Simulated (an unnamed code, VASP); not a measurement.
Tl in VASP and in the unnamed code

```
Tl
1.0
     3.54438    0.00000    0.00000
    -1.77219    3.06952    0.00000
     0.00000    0.00000    5.54980
Tl
2
Direct
  0.33333 0.66667 0.25000
  0.66667 0.33333 0.75000
```

Alike in both runs: functional r2SCAN; k mesh 12 × 12 × 6; occupations fermi-dirac, width 0.1 eV; no spin polarisation.

The unnamed code relaxed the structure, and its values are those at the end. VASP's run is a single point on that final structure, the one shown.

|  | VASP | unnamed code |
| --- | --- | --- |
| version | VASP 6.6.1 | unnamed code |
| potentials or method | VASP PAW PBE potentials, release 64 (Tl_d) | PAW with the unnamed code's default frozen-core files, scalar-relativistic |
| plane-wave cutoff (eV) | 520 | 500 |
| valence electrons in the cell | 26 | 26 |

|  | VASP | unnamed code | unnamed code less VASP |
| --- | --- | --- | --- |
| pressure (GPa) | 0.0 | 0.0 | +0.03 |

VASP's potentials were made for PBE, not for r2SCAN. The functional is the same, so the differences come from potentials, cutoffs and numerics.

Neither program's run includes spin-orbit coupling.

Time and hardware:

- unnamed code: 52 s of wall time on 1 thread of an Arm Neoverse V1, started by `dft run input.yaml --threads 1 --pin off --max-ram 3072MiB --backend cpu --events-out ev --progress --plain --runs-dir out`.

Each time is that of a single run on a shared host, so it is rough. The unnamed code's time covers its whole relaxation, of 6 steps. The unnamed code was a development build. These times show the scale of the cost.
